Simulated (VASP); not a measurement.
# H3ClO (R3m) in VASP: further runs

Runs on H3ClO. Level: PBEsol. Tasks: single point.

All numbers are computed with VASP 6.6.1; they aren't measurements. Logs are shortened: lines on timing, memory, paths and dates and some standing lists are left out, and cuts for length are marked.

### Step 1. The cell of the first run

The structure is trigonal, space group R3m (No. 160). The conventional cell has a = 4.543 Å, b = 4.543 Å, c = 10.450 Å, α = 90.00°, β = 90.00°, γ = 120.00°. Within 1.3 Å of H (site symmetry m) lie 1 O at 0.98 Å. Cl (site symmetry 3m) has 3 H at 1.83 Å within 2.4 Å. O (site symmetry 3m) has 3 H at 0.98 Å within 1.3 Å.

### Step 2. Single point, PBEsol (strain -0.050 along x and y, +0.000 along z)

File INCAR:

```
  PREC = Accurate
  ENCUT = 600
  EDIFF = 1E-6
  ISMEAR = 0
  SIGMA = 0.05
  LREAL = F
  LASPH = T
  NELM = 120
  ALGO = Normal
  ISIF = 2
  LWAVE = F
  LCHARG = F
  GGA = PS
  NBANDS = 16
  GGA_COMPAT = F
```

File KPOINTS:

```
regular mesh
0
Gamma
  6 6 6
```

File POSCAR:

```
H3ClO
1.0
    2.2713881766      1.3113865752      3.4831942369
   -2.2713881766      1.3113865752      3.4831942369
    0.0000000000     -2.6227731504      3.4831942369
H Cl O
3 1 1
Direct
    0.6483669600      0.2967664100      0.2967664100
    0.2967664100      0.6483669600      0.2967664100
    0.2967664100      0.2967664100      0.6483669600
    0.0153150400      0.0153150400      0.0153150400
    0.4467861800      0.4467861800      0.4467861800
```

Potentials or basis: VASP PAW PBE potentials, release 64 (H, Cl, O).

Command:

```sh
$ cat potpaw_PBE.64/H/POTCAR potpaw_PBE.64/Cl/POTCAR potpaw_PBE.64/O/POTCAR > POTCAR
$ mpirun -np 1 vasp_std > vasp.out
```

OUTCAR:

```text
PREC = Accurate
   ENCUT = 600
   EDIFF = 1E-6
   ISMEAR = 0
   LREAL = F
   LASPH = T
   NELM = 120
   ISIF = 2
   GGA = PS

 ion  position               nearest neighbor table
   1  0.648  0.297  0.297-   5 0.98
   2  0.297  0.648  0.297-   5 0.98
   3  0.297  0.297  0.648-   5 0.98
   4  0.015  0.015  0.015-
   5  0.447  0.447  0.447-   1 0.98   2 0.98   3 0.98

  LATTYP: Found a trigonal (rhomboedric) cell.
 ALAT       =     4.3602271833
 COS(alpha) =     0.4572566875

  Lattice vectors:

 A1 = (   2.2713881766,   1.3113865752,   3.4831942369)
 A2 = (  -2.2713881766,   1.3113865752,   3.4831942369)
 A3 = (   0.0000000000,  -2.6227731504,   3.4831942369)

Analysis of symmetry for initial positions (statically):
=====================================================================
 Subroutine PRICEL returns:
 Original cell was already a primitive cell.

 Routine SETGRP: Setting up the symmetry group for a
 trigonal (rhombohedral) supercell.

 Subroutine GETGRP returns: Found  6 space group operations
 (whereof  6 operations were pure point group operations)
 out of a pool of 12 trial point group operations.

The static configuration has the point symmetry C_3v.

Analysis of symmetry for dynamics (positions and initial velocities):
=====================================================================
 Subroutine PRICEL returns:
 Original cell was already a primitive cell.

 Routine SETGRP: Setting up the symmetry group for a
 trigonal (rhombohedral) supercell.

 Subroutine GETGRP returns: Found  6 space group operations
 (whereof  6 operations were pure point group operations)
 out of a pool of 12 trial point group operations.

The dynamic configuration has the point symmetry C_3v.

 Subroutine INISYM returns: Found  6 space group operations
 (whereof  6 operations are pure point group operations),
 and found     1 'primitive' translations

----------------------------------------------------------------------------------------

                                     Primitive cell

  volume of cell :      62.2517

  direct lattice vectors                    reciprocal lattice vectors
     2.271388177  1.311386575  3.483194237     0.220129701  0.127091942  0.095697601
    -2.271388177  1.311386575  3.483194237    -0.220129701  0.127091942  0.095697601
     0.000000000 -2.622773150  3.483194237     0.000000000 -0.254183884  0.095697601

  length of vectors
     4.360227183  4.360227183  4.360227183     0.271601690  0.271601690  0.271601690

  position of ions in fractional coordinates (direct lattice)
     0.648366960  0.296766410  0.296766410
     0.296766410  0.648366960  0.296766410
     0.296766410  0.296766410  0.648366960
     0.015315040  0.015315040  0.015315040
     0.446786180  0.446786180  0.446786180

  ion indices of the primitive-cell ions
   primitive index   ion index
                 1           1
                 2           2
                 3           3
                 4           4
                 5           5

----------------------------------------------------------------------------------------

 KPOINTS: regular mesh

Automatic generation of k-mesh.
 Grid dimensions read from file:
 generate k-points for:    6    6    6

 Generating k-lattice:

  Cartesian coordinates                     Fractional coordinates (reciprocal lattice)
     0.036688283  0.021181990  0.015949600     0.166666667  0.000000000  0.000000000
    -0.036688283  0.021181990  0.015949600     0.000000000  0.166666667  0.000000000
     0.000000000 -0.042363981  0.015949600     0.000000000  0.000000000  0.166666667

  Length of vectors
     0.045266948  0.045266948  0.045266948

  Shift w.r.t. Gamma in fractional coordinates (k-lattice)
     0.000000000  0.000000000  0.000000000

 Subroutine IBZKPT returns following result:
 ===========================================

 Found     32 irreducible k-points:

 Following reciprocal coordinates:
            Coordinates               Weight
  0.000000  0.000000  0.000000      1.000000
  0.166667  0.000000  0.000000      6.000000
  0.333333 -0.000000  0.000000      6.000000
  0.500000 -0.000000  0.000000      3.000000
  0.166667  0.166667  0.000000      6.000000
  0.333333  0.166667  0.000000     12.000000
[... 16 lines left out ...]
  0.500000  0.500000  0.166667      6.000000
 -0.333333  0.500000  0.166667     12.000000
 [... further k-points ...]
   k-points           NKPTS =     32   k-points in BZ     NKDIM =     32   number of bands    NBANDS=     16
   number of dos      NEDOS =    301   number of ions     NIONS =      5
   total plane-waves  NPLWV =  46656
   dimension x,y,z NGX =    36 NGY =   36 NGZ =   36
   dimension x,y,z NGXF=    72 NGYF=   72 NGZF=   72
   ions per type =               3   1   1
   NGX,Y,Z   is equivalent  to a cutoff of  13.73, 13.73, 13.73 a.u.
   NGXF,Y,Z  is equivalent  to a cutoff of  27.45, 27.45, 27.45 a.u.
 SYSTEM =  unknown system
   PREC   = accura    normal or accurate (medium, high low for compatibility)
   ISTART =      0    job   : 0-new  1-cont  2-samecut
   ICHARG =      2    charge: 1-file 2-atom 10-const
   ISPIN  =      1    spin polarized calculation?
   LNONCOLLINEAR =      F non collinear calculations
   LSORBIT =      F    spin-orbit coupling
   LASPH  =      T    aspherical Exc in radial PAW
   ENCUT  =  600.0 eV  44.10 Ry    6.64 a.u.   8.71  8.71  8.71*2*pi/ulx,y,z
   NELM   =    120;   NELMIN=  2; NELMDL= -5     # of ELM steps
   EDIFF  = 0.1E-05   stopping-criterion for ELM
   LREAL  =      F    real-space projection
   EDIFFG = 0.1E-04   stopping-criterion for IOM
   NSW    =      0    number of steps for IOM
   IBRION =     -1    ionic relax: 0-MD 1-quasi-New 2-CG
   NFREE  =      0    steps in history (QN), initial steepest desc. (CG)
   ISIF   =      2    stress and relaxation
   ISYM   =      2    0-nonsym 1-usesym 2-fastsym
   POTIM  = 0.5000    time-step for ionic-motion
   TEBEG  =    0.0;   TEEND  =   0.0 temperature during run
   PSTRESS=    0.0 pullay stress
   NELECT =      16.0000    total number of electrons
   NUPDOWN=      -1.0000    fix difference up-down
   EMIN   =  10.00;   EMAX   =-10.00  energy-range for DOS
   EFERMI =   0.00;   METHOD = LEGACY
   ISMEAR =     0;   SIGMA  =   0.05  broadening in eV -4-tet -1-fermi 0-gaus
   EFERMI_NEDOS =   21; number of points for ismear=-14 and -15
   IALGO  =     38    algorithm
   IMIX   =      4    mixing-type and parameters
     AMIX     =   0.40;   BMIX     =  1.00
     AMIX_MAG =   1.60;   BMIX_MAG =  1.00
  volume/ion in A,a.u.               =      12.45        84.02
  Fermi-wavevector in a.u.,A,eV,Ry     =   1.040873  1.966965 14.740782  1.083417
  Thomas-Fermi vector in A             =   2.175469
   LORBIT       =      0    0 simple, 1 ext, 2 COOP (PROOUT), +10 PAW based schemes
   GGA     = PS    functional components
   LHFCALC =     F    Hartree Fock is set to
   AEXX    =    0.0000 exact exchange contribution
   IVDW    =     0    specifies the selected vdW correction
   LEPSILON=     F    determine dielectric tensor
   LRPA    =     F    only Hartree local field effects (RPA)
 non-spin polarized calculation
 Gauss-broadening in eV      SIGMA  =   0.05
  energy-cutoff  :      600.00
  volume of cell :       62.25
 maximum number of plane-waves:      2090
   NGX = 17   NGY = 17   NGZ = 17

 number of electron      16.0000000 magnetization

 Free energy of the ion-electron system (eV)
  ---------------------------------------------------
  ext. energy  EPLUGINS =         0.00000000
  ---------------------------------------------------
  free energy    TOTEN  =       -21.57953542 eV

  energy without entropy =      -21.57953542  energy(sigma->0) =      -21.57953542

 E-fermi :  -2.1274     XC(G=0):  -7.4440

 val. band max:       -2.4211139840   @ k =   0.5000  -0.0000   0.0000
 cond. band min:       3.5026091781   @ k =   0.0000   0.0000   0.0000
 fundamental gap:      5.9237231621
 Fermi energy:        -2.1274487530

 k-point     1 :       0.0000    0.0000    0.0000
  band No.  band energies     occupation
      1     -23.2943      2.00000
      2     -14.7276      2.00000
      3     -10.3397      2.00000
      4     -10.3397      2.00000
      5      -5.2724      2.00000
      6      -2.7643      2.00000
[... 8 lines left out ...]
     15      11.1986      0.00000
     16      13.1373      0.00000

 k-point     2 :       0.1667    0.0000    0.0000
  band No.  band energies     occupation
      1     -23.2813      2.00000
      2     -14.8205      2.00000
      3     -10.3498      2.00000
      4     -10.1869      2.00000
      5      -5.3208      2.00000
      6      -3.0027      2.00000
[... 8 lines left out ...]
     15      11.9361      0.00000
     16      12.9150      0.00000

 k-point     3 :       0.3333   -0.0000    0.0000
  band No.  band energies     occupation
      1     -23.2550      2.00000
      2     -14.9941      2.00000
      3     -10.3698      2.00000
      4      -9.8821      2.00000
      5      -5.4381      2.00000
      6      -3.4193      2.00000
[... 8 lines left out ...]
     15      11.9173      0.00000
     16      12.5158      0.00000

 k-point     4 :       0.5000   -0.0000    0.0000
  band No.  band energies     occupation
      1     -23.2418      2.00000
      2     -15.0759      2.00000
      3     -10.3795      2.00000
      4      -9.7281      2.00000
      5      -5.5098      2.00000
      6      -3.5973      2.00000
[... 8 lines left out ...]
     15      12.1743      0.00000
     16      12.4790      0.00000
[... 324 lines left out ...]
 k-point    22 :      -0.1667    0.3333    0.1667
  band No.  band energies     occupation
      1     -23.2407      2.00000
      2     -15.0440      2.00000
      3     -10.4474      2.00000
      4      -9.7557      2.00000
      5      -5.6385      2.00000
      6      -3.2209      2.00000
[... 8 lines left out ...]
     15      11.1907      0.00000
     16      13.3040      0.00000

 k-point    23 :       0.5000    0.5000    0.1667
  band No.  band energies     occupation
      1     -23.2444      2.00000
      2     -14.9230      2.00000
      3     -10.4296      2.00000
      4      -9.9925      2.00000
      5      -5.7025      2.00000
      6      -3.1471      2.00000
[... 8 lines left out ...]
     15      11.8176      0.00000
     16      12.6969      0.00000

 k-point    24 :      -0.3333    0.5000    0.1667
  band No.  band energies     occupation
      1     -23.2354      2.00000
      2     -15.0101      2.00000
      3     -10.4659      2.00000
      4      -9.8235      2.00000
      5      -5.7571      2.00000
      6      -3.0786      2.00000
[... 8 lines left out ...]
     15      11.7773      0.00000
     16      12.6934      0.00000

 [... further k-points ...]

------------------------ aborting loop because EDIFF is reached ----------------------------------------

  FORCE on cell =-STRESS in cart. coord.  units (eV):
  Direction    XX          YY          ZZ          XY          YZ          ZX
  --------------------------------------------------------------------------------------
  -------------------------------------------------------------------------------------
  Total        3.9864936      3.9864936      0.9035158      0.0000000      0.0000000      0.0000000
  in kB      102.6007692    102.6007692     23.2538737      0.0000000      0.0000000      0.0000000
  external PRESSURE =      76.1518040 kB  Pullay stress =       0.0000000 kB

 VOLUME and BASIS-vectors are now :
 -----------------------------------------------------------------------------
  energy-cutoff  :      600.00
  volume of cell :       62.25
      direct lattice vectors                 reciprocal lattice vectors
     2.271388177  1.311386575  3.483194237     0.220129701  0.127091942  0.095697601
    -2.271388177  1.311386575  3.483194237    -0.220129701  0.127091942  0.095697601
     0.000000000 -2.622773150  3.483194237     0.000000000 -0.254183884  0.095697601

 POSITION                                       TOTAL-FORCE (eV/Angst)
 -----------------------------------------------------------------------------------
      0.79862      0.46108      4.32578         1.502993      0.867754     -0.473897
     -0.79862      0.46108      4.32578        -1.502993      0.867754     -0.473897
      0.00000     -0.92217      4.32578         0.000000     -1.735507     -0.473897
      0.00000      0.00000      0.16004         0.000000     -0.000000     -0.479442
      0.00000      0.00000      4.66873         0.000000     -0.000000      1.901133
 -----------------------------------------------------------------------------------
    total drift:                               -0.000000      0.000000     -0.000037

  FREE ENERGIE OF THE ION-ELECTRON SYSTEM (eV)
  ---------------------------------------------------
  free  energy   TOTEN  =       -21.5795354197 eV

  energy  without entropy=      -21.5795354197  energy(sigma->0) =      -21.57953542
```

Run time: 28 s. Hardware: 1 thread of Intel Xeon (Emerald Rapids), shared host; peak memory 0.21 GiB.

What came out:

```
Free energy            : -21.5795 eV
Pressure               : 7.6 GPa
Largest force          : 1.901 eV/Å
Band gap on the k mesh : 5.92 eV (least direct gap 5.96 eV)
```

Forces on the atoms (eV/Å):
```
H    1.503  0.868 -0.474
H   -1.503  0.868 -0.474
H    0.000 -1.736 -0.474
Cl   0.000  0.000 -0.479
O    0.000  0.000  1.901
```

Stress tensor (GPa, compression positive):
```
10.26  0.00  0.00
 0.00 10.26  0.00
 0.00  0.00  2.33
```

Caveat: the cell differs from its parent crystal (strain -0.050 along x and y, +0.000 along z); the stress differs along the axes, from 2 to 10 GPa; the PAW data sets were made with another functional, which shifts forces and pressure a little.

### Step 3. Single point, PBEsol (strain -0.025 along x and y, -0.025 along z)

File INCAR:

```
SYSTEM = H3ClO
  PREC = Accurate
  ENCUT = 600
  EDIFF = 1E-6
  ISMEAR = 0
  SIGMA = 0.05
  LREAL = .False.
  LASPH = .True.
  NELM = 120
  ALGO = Normal
  ISIF = 2
  LWAVE = .False.
  LCHARG = .False.
  GGA = PS
  NBANDS = 16
  GGA_COMPAT = .False.
```

File KPOINTS:

```
regular mesh
0
Gamma
  6 6 6
  0 0 0
```

POSCAR, as its differences from that of step 2:

```diff
@@ -2,5 +2,5 @@
 1.0
-    2.2713881766      1.3113865752      3.4831942369
-   -2.2713881766      1.3113865752      3.4831942369
-    0.0000000000     -2.6227731504      3.4831942369
+    2.3311615497      1.3458967482      3.3961143810
+   -2.3311615497      1.3458967482      3.3961143810
+    0.0000000000     -2.6917934964      3.3961143810
 H Cl O
```

Potentials or basis: VASP PAW PBE potentials, release 64 (H, Cl, O).

Command:

```sh
$ cat potpaw_PBE.64/H/POTCAR potpaw_PBE.64/Cl/POTCAR potpaw_PBE.64/O/POTCAR > POTCAR
$ mpirun -np 1 vasp_std > vasp.out
```

Run time: 41 s. Hardware: 1 thread of Intel Xeon 8481C, shared host; peak memory 0.21 GiB.

The run converged. Its results:

| Quantity | Value |
| --- | --- |
| Free energy | -21.7213 eV |
| Pressure | 3.7 GPa |
| Largest force | 1.011 eV/Å |
| Band gap on the k mesh | 5.71 eV |

Forces in eV/Å, atoms in the order of the input:
```
H    0.844  0.487 -0.269
H   -0.844  0.487 -0.269
H    0.000 -0.974 -0.269
Cl   0.000  0.000 -0.197
O    0.000  0.000  1.004
```

Stress tensor (GPa, compression positive):
```
5.04 0.00 0.00
0.00 5.04 0.00
0.00 0.00 0.94
```

Levels at points of the mesh, in eV from the valence-band top:
```
           k point  band 6  band 7  band 8  band 9  band 10  band 11
(0.00, 0.00, 0.00)   -0.37   -0.37    0.00    5.71    10.17    10.17
(0.50, 0.00, 0.00)   -1.21   -0.37   -0.01    8.09     9.65    10.28
(0.50, 0.50, 0.00)   -0.54   -0.37   -0.27    7.93     8.75    10.23
(0.50, 0.50, 0.50)   -0.83   -0.66   -0.66    7.94    10.48    10.73
```

Caveat: the cell differs from its parent crystal (strain -0.025 along x and y, -0.025 along z); the cell stands under pressure; the PAW data sets were made with another functional, which shifts forces and pressure a little.
